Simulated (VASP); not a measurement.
# MgS (I-4m2) in VASP: a series of runs

MgS is run at these levels: PBEsol; tasks: relaxation of the atoms.

Everything below comes from runs of VASP 6.6.1. Logs are shortened: lines on timing, memory, paths and dates and some standing lists are left out, and cuts for length are marked.

## Step 1: The cell of the first run

Symmetry: I-4m2, No. 119, tetragonal system. The conventional cell has a = 3.973 Å, b = 3.973 Å, c = 5.736 Å, α = 90.00°, β = 90.00°, γ = 90.00°. Mg (site symmetry -4m2) has 4 S at 2.45 Å within 3.2 Å. S (site symmetry -4m2) has 4 Mg at 2.45 Å within 3.2 Å.

## Step 2: Relaxation of the atoms, PBEsol (strained cell)

File INCAR:

```
  PREC = Accurate
  ENCUT = 520
  EDIFF = 1E-7
  ISMEAR = 0
  SIGMA = 0.02
  LREAL = False
  LASPH = True
  NELM = 120
  ALGO = Normal
  ISIF = 2
  LWAVE = False
  LCHARG = False
  GGA = PS
  IBRION = 2
  NSW = 60
  EDIFFG = -0.002
  GGA_COMPAT = False
  NELMIN = 4
```

File KPOINTS:

```
Automatic mesh
0
Gamma
  6 6 6
```

File POSCAR:

```
MgS
1.0
    0.0000000000      2.8096696599      2.8680870604
    2.8096696599      0.0000000000      2.8680870604
    2.8096696599      2.8096696599      0.0000000000
Mg S
1 1
Direct
    0.0000000000      0.0000000000      0.0000000000
    0.2500000000      0.2500000000      0.2500000000
```

Potentials or basis: VASP PAW PBE potentials, release 64 (Mg, S).

Started as:

```
cat potpaw_PBE.64/Mg/POTCAR potpaw_PBE.64/S/POTCAR > POTCAR
mpirun -np 1 vasp_std > vasp.out
```

OUTCAR:

```text
PREC = Accurate
   ENCUT = 520
   EDIFF = 1E-7
   ISMEAR = 0
   LREAL = False
   LASPH = True
   NELM = 120
   ISIF = 2
   GGA = PS
   IBRION = 2
   NSW = 60
   EDIFFG = -0.002
   NELMIN = 4

 ion  position               nearest neighbor table
   1  0.000  0.000  0.000-   2 2.45   2 2.45   2 2.45   2 2.45
   2  0.250  0.250  0.250-   1 2.45   1 2.45   1 2.45   1 2.45

  LATTYP: Found a body centered tetragonal cell.
 ALAT       =     3.9734729388
 C/A-ratio  =     1.4436172611

  Lattice vectors:

 A1 = (  -2.8096696599,   0.0000000000,   2.8680870604)
 A2 = (   2.8096696599,   0.0000000000,   2.8680870604)
 A3 = (   0.0000000000,   2.8096696599,  -2.8680870604)

Analysis of symmetry for initial positions (statically):
=====================================================================
 Subroutine PRICEL returns:
 Original cell was already a primitive cell.

 Routine SETGRP: Setting up the symmetry group for a
 body centered tetragonal supercell.

 Subroutine GETGRP returns: Found  8 space group operations
 (whereof  8 operations were pure point group operations)
 out of a pool of 16 trial point group operations.

The static configuration has the point symmetry D_2d.

Analysis of symmetry for dynamics (positions and initial velocities):
=====================================================================
 Subroutine PRICEL returns:
 Original cell was already a primitive cell.

 Routine SETGRP: Setting up the symmetry group for a
 body centered tetragonal supercell.

 Subroutine GETGRP returns: Found  8 space group operations
 (whereof  8 operations were pure point group operations)
 out of a pool of 16 trial point group operations.

The dynamic configuration has the point symmetry D_2d.

 Subroutine INISYM returns: Found  8 space group operations
 (whereof  8 operations are pure point group operations),
 and found     1 'primitive' translations

----------------------------------------------------------------------------------------

                                     Primitive cell

  volume of cell :      45.2828

  direct lattice vectors                    reciprocal lattice vectors
     0.000000000  2.809669660  2.868087060    -0.177956863  0.177956863  0.174332225
     2.809669660  0.000000000  2.868087060     0.177956863 -0.177956863  0.174332225
     2.809669660  2.809669660  0.000000000     0.177956863  0.177956863 -0.174332225

  length of vectors
     4.014992775  4.014992775  3.973472939     0.306151948  0.306151948  0.306151948

[... 86 lines left out ...]
   ISIF   =      2    stress and relaxation
   ISYM   =      2    0-nonsym 1-usesym 2-fastsym
   POTIM  = 0.5000    time-step for ionic-motion
   TEBEG  =    0.0;   TEEND  =   0.0 temperature during run
   PSTRESS=    0.0 pullay stress
   NELECT =       8.0000    total number of electrons
   NUPDOWN=      -1.0000    fix difference up-down
   EMIN   =  10.00;   EMAX   =-10.00  energy-range for DOS
   EFERMI =   0.00;   METHOD = LEGACY
   ISMEAR =     0;   SIGMA  =   0.02  broadening in eV -4-tet -1-fermi 0-gaus
   EFERMI_NEDOS =   21; number of points for ismear=-14 and -15
   IALGO  =     38    algorithm
   IMIX   =      4    mixing-type and parameters
     AMIX     =   0.40;   BMIX     =  1.00
     AMIX_MAG =   1.60;   BMIX_MAG =  1.00
  volume/ion in A,a.u.               =      22.64       152.79
  Fermi-wavevector in a.u.,A,eV,Ry     =   0.918602  1.735905 11.480990  0.843829
  Thomas-Fermi vector in A             =   2.043702
   LORBIT       =      0    0 simple, 1 ext, 2 COOP (PROOUT), +10 PAW based schemes
   GGA     = PS    functional components
   LHFCALC =     F    Hartree Fock is set to
   AEXX    =    0.0000 exact exchange contribution
   IVDW    =     0    specifies the selected vdW correction
   LEPSILON=     F    determine dielectric tensor
   LRPA    =     F    only Hartree local field effects (RPA)
 conjugate gradient relaxation of ions
 non-spin polarized calculation
 Gauss-broadening in eV      SIGMA  =   0.02
  energy-cutoff  :      520.00
  volume of cell :       45.28
 maximum number of plane-waves:      1243
 NGX is ok and might be reduce to    30

 number of electron       8.0000001 magnetization

 Free energy of the ion-electron system (eV)
  ---------------------------------------------------
  ext. energy  EPLUGINS =         0.00000000
  ---------------------------------------------------
  free energy    TOTEN  =        -8.91602670 eV

  energy without entropy =       -8.91602670  energy(sigma->0) =       -8.91602670

 E-fermi :   1.1615     XC(G=0):  -8.5847

 val. band max:        1.0341407894   @ k =   0.0000   0.0000   0.0000
 cond. band min:       4.3191800572   @ k =   0.0000   0.0000   0.0000
 fundamental gap:      3.2850392678
 Fermi energy:         1.1614779048

 k-point     1 :       0.0000    0.0000    0.0000
  band No.  band energies     occupation
      1     -10.2607      2.00000
      2       0.9782      2.00000
      3       1.0341      2.00000
      4       1.0341      2.00000
      5       4.3192      0.00000
      6       8.8812      0.00000
      7       8.9009      0.00000
      8       8.9009      0.00000
[... 243 lines left out ...]
 k-point    24 :       0.5000    0.0000    0.3333
  band No.  band energies     occupation
      1      -9.3921      2.00000
      2      -1.6178      2.00000
      3      -0.4015      2.00000
      4       0.0901      2.00000
      5       5.4303      0.00000
      6       7.2714      0.00000
      7      10.4237      0.00000
      8      11.3172      0.00000

 [... further k-points ...]

------------------------ aborting loop because EDIFF is reached ----------------------------------------

  FORCE on cell =-STRESS in cart. coord.  units (eV):
  Direction    XX          YY          ZZ          XY          YZ          ZX
  --------------------------------------------------------------------------------------
  -------------------------------------------------------------------------------------
  Total       -0.0398788     -0.0398788     -0.1633119      0.0000000      0.0000000      0.0000000
  in kB       -1.4109753     -1.4109753     -5.7782382      0.0000000      0.0000000      0.0000000
  external PRESSURE =      -2.8667296 kB  Pullay stress =       0.0000000 kB

 VOLUME and BASIS-vectors are now :
 -----------------------------------------------------------------------------
  energy-cutoff  :      520.00
  volume of cell :       45.28
      direct lattice vectors                 reciprocal lattice vectors
     0.000000000  2.809669660  2.868087060    -0.177956863  0.177956863  0.174332225
     2.809669660  0.000000000  2.868087060     0.177956863 -0.177956863  0.174332225
     2.809669660  2.809669660  0.000000000     0.177956863  0.177956863 -0.174332225

 POSITION                                       TOTAL-FORCE (eV/Angst)
 -----------------------------------------------------------------------------------
      0.00000      0.00000      0.00000        -0.000000     -0.000000     -0.000000
      1.40483      1.40483      1.43404         0.000000      0.000000      0.000000
 -----------------------------------------------------------------------------------
    total drift:                                0.000000      0.000000      0.000000

  FREE ENERGIE OF THE ION-ELECTRON SYSTEM (eV)
  ---------------------------------------------------
  free  energy   TOTEN  =        -8.9160266971 eV

  energy  without entropy=       -8.9160266971  energy(sigma->0) =       -8.91602670

 reached required accuracy - stopping structural energy minimisation
```

OSZICAR:

```text
N       E                     dE             d eps       ncg     rms          rms(c)
DAV:   1     0.251080347866E+02    0.25108E+02   -0.36843E+03   488   0.804E+02
DAV:   2    -0.809090737829E+01   -0.33199E+02   -0.31842E+02   664   0.105E+02
DAV:   3    -0.939274657489E+01   -0.13018E+01   -0.13018E+01   576   0.290E+01
DAV:   4    -0.940034995687E+01   -0.76034E-02   -0.76034E-02   808   0.262E+00
DAV:   5    -0.940035975351E+01   -0.97966E-05   -0.97966E-05   600   0.731E-02    0.373E+00
DAV:   6    -0.895494986123E+01    0.44541E+00   -0.12697E+00   488   0.528E+00    0.280E+00
DAV:   7    -0.891465571142E+01    0.40294E-01   -0.23702E-01   568   0.243E+00    0.202E+00
DAV:   8    -0.891628198972E+01   -0.16263E-02   -0.11685E-02   560   0.942E-01    0.838E-01
DAV:   9    -0.891590657936E+01    0.37541E-03   -0.88388E-04   688   0.203E-01    0.323E-01
DAV:  10    -0.891601916056E+01   -0.11258E-03   -0.21742E-04   568   0.947E-02    0.161E-02
DAV:  11    -0.891602691395E+01   -0.77534E-05   -0.11015E-05   576   0.213E-02    0.406E-02
DAV:  12    -0.891602661998E+01    0.29397E-06   -0.15312E-06   672   0.741E-03    0.462E-03
DAV:  13    -0.891602669706E+01   -0.77084E-07   -0.61516E-08   464   0.152E-03
   1 F= -.89160267E+01 E0= -.89160267E+01  d E =-.891603E+01
```

Wall time 26 s (1 thread of Intel Xeon (Emerald Rapids), shared host); peak memory 0.17 GiB.

What came out:

```yaml
Free_energy: -8.9160 eV
Pressure_after_relaxing: -0.3 GPa
Band_gap_on_the_k_mesh: 3.29 eV
```

Stress tensor (GPa, compression positive):
```
-0.14  0.00  0.00
 0.00 -0.14  0.00
 0.00  0.00 -0.58
```

Final structure:
```
CELL_PARAMETERS angstrom
0.00000 2.80967 2.86809
2.80967 0.00000 2.86809
2.80967 2.80967 0.00000
ATOMIC_POSITIONS crystal
Mg 0.00000 0.00000 0.00000
S 0.25000 0.25000 0.25000
```

Caveat: the cell differs from its parent crystal (strained cell); the PAW data sets were made with another functional, which shifts forces and pressure a little. A k mesh can miss the band edges.

## Step 3: Relaxation of the atoms, PBEsol (strained cell)

File INCAR:

```
SYSTEM = MgS
ALGO = Normal ; EDIFF = 1E-7
EDIFFG = -0.002 ; ENCUT = 520
GGA = PS ; GGA_COMPAT = .FALSE.
IBRION = 2 ; ISIF = 2
ISMEAR = 0 ; LASPH = .TRUE.
LCHARG = .FALSE. ; LREAL = .FALSE.
LWAVE = .FALSE. ; NELM = 120
NELMIN = 4 ; NSW = 60
PREC = Accurate ; SIGMA = 0.02
```

File KPOINTS:

```
k-points
0
G
  6 6 6
  0 0 0
```

File POSCAR:

```
MgS
1.0
    0.0000000000      2.8082549837      2.8680870604
    2.8082549837      0.0000000000      2.8680870604
    2.8082549837      2.8082549837      0.0000000000
Mg S
1 1
Direct
    0.0000000000      0.0000000000      0.0000000000
    0.2500000000      0.2500000000      0.2500000000
```

Potentials or basis: VASP PAW PBE potentials, release 64 (Mg, S).

Started as:

```
cat potpaw_PBE.64/Mg/POTCAR potpaw_PBE.64/S/POTCAR > POTCAR
mpirun -np 1 vasp_std > vasp.out
```

Run time: 26 s. Hardware: 1 thread of Intel Xeon (Emerald Rapids), shared host; peak memory 0.16 GiB.

Results (log left out):

```
Free energy             : -8.9161 eV
Pressure after relaxing : -0.2 GPa
Band gap on the k mesh  : 3.29 eV
```

Stress tensor (GPa, compression positive):
```
-0.08  0.00  0.00
 0.00 -0.08  0.00
 0.00  0.00 -0.53
```

Final structure:
```
Mg S
1.0
     0.00000    2.80825    2.86809
     2.80825    0.00000    2.86809
     2.80825    2.80825    0.00000
Mg S
1 1
Direct
  0.00000 0.00000 0.00000
  0.25000 0.25000 0.25000
```

Levels at points of the mesh, in eV from the valence-band top:
```tsv
k point	band 2	band 3	band 4	band 5	band 6	band 7
(0.00, 0.00, 0.00)	-0.06	0.00	0.00	3.29	7.85	7.87
(0.50, 0.00, 0.00)	-3.21	-0.40	-0.30	4.98	7.43	7.63
(0.50, 0.50, 0.00)	-2.95	-1.00	-1.00	3.72	5.63	10.87
(0.50, 0.00, 0.50)	-2.85	-1.11	-1.10	3.67	5.48	11.11
```

Caveat: the cell differs from its parent crystal (strained cell); the PAW data sets were made with another functional, which shifts forces and pressure a little. A k mesh can miss the band edges.

## Step 4: Relaxation of the atoms, PBEsol (strained cell)

File INCAR:

```
PREC = Accurate
ENCUT = 520
EDIFF = 1E-7
ISMEAR = 0
SIGMA = 0.02
LREAL = False
LASPH = True
NELM = 120
ALGO = Normal
ISIF = 2
LWAVE = False
LCHARG = False
GGA = PS
IBRION = 2
NSW = 60
EDIFFG = -0.002
GGA_COMPAT = False
NELMIN = 4
```

File KPOINTS:

```
Automatic mesh
0
Gamma
  6 6 6
```

File POSCAR:

```
MgS
1.0
    0.0000000000      2.8151051566      2.8680870604
    2.8151051566      0.0000000000      2.8680870604
    2.8151051566      2.8151051566      0.0000000000
Mg S
1 1
Direct
    0.0000000000      0.0000000000      0.0000000000
    0.2500000000      0.2500000000      0.2500000000
```

Started as:

```
cat potpaw_PBE.64/Mg/POTCAR potpaw_PBE.64/S/POTCAR > POTCAR
mpirun -np 1 vasp_std > vasp.out
```

It took 28 s on 1 thread of Intel Xeon (Emerald Rapids), shared host; peak memory 0.17 GiB.

Results (log left out):

```yaml
Free_energy: -8.9158 eV
Pressure_after_relaxing: -0.5 GPa
Band_gap_on_the_k_mesh: 3.27 eV
```

Stress tensor (GPa, compression positive):
```
-0.37  0.00  0.00
 0.00 -0.37  0.00
 0.00  0.00 -0.77
```

Final structure:
```yaml
crystal:
  lattice:
    - [0.00000, 2.81511, 2.86809]
    - [2.81511, 0.00000, 2.86809]
    - [2.81511, 2.81511, 0.00000]
  atoms:
    - { symbol: Mg, position: [0.00000, 0.00000, 0.00000] }
    - { symbol: S, position: [0.25000, 0.25000, 0.25000] }
```

Levels at points of the mesh, in eV from the valence-band top:
| k point | band 1 | band 2 | band 3 | band 4 | band 5 | band 6 | band 7 | band 8 |
| --- | --- | --- | --- | --- | --- | --- | --- | --- |
| (0.00, 0.00, 0.00) | -11.28 | -0.05 | 0.00 | 0.00 | 3.27 | 7.84 | 7.86 | 7.86 |
| (0.50, 0.00, 0.00) | -10.59 | -3.19 | -0.39 | -0.30 | 4.97 | 7.44 | 7.61 | 8.40 |
| (0.50, 0.50, 0.00) | -10.39 | -2.92 | -1.00 | -1.00 | 3.72 | 5.62 | 10.85 | 12.18 |
| (0.50, 0.00, 0.50) | -10.36 | -2.83 | -1.10 | -1.09 | 3.68 | 5.48 | 11.06 | 11.91 |

Caveat: the cell differs from its parent crystal (strained cell); the PAW data sets were made with another functional, which shifts forces and pressure a little. A k mesh can miss the band edges.

## Step 5: The runs side by side

| cell | gap on the mesh (eV) | pressure (GPa) |
| --- | --- | --- |
| atoms relaxed from a = 4.015, b = 4.015, c = 3.973 Å, angles 60.3, 60.3, 59.3°, 2 atoms | 3.29 | -0.3 |
| atoms relaxed from a = 4.014, b = 4.014, c = 3.971 Å, angles 60.3, 60.3, 59.3°, 2 atoms | 3.29 | -0.2 |
| atoms relaxed from a = 4.019, b = 4.019, c = 3.981 Å, angles 60.3, 60.3, 59.4°, 2 atoms | 3.27 | -0.5 |

Alike in all rows: task relaxation of the atoms; level PBEsol; potentials or basis VASP PAW PBE potentials, release 64 (Mg, S); no spin polarisation; k mesh 6 × 6 × 6; cutoff (eV) 520; smearing gaussian 0.02 eV.

Caveats: the PAW data sets were made with another functional, which shifts forces and pressure a little.

Absolute energies hang on the potentials; compare differences alone.
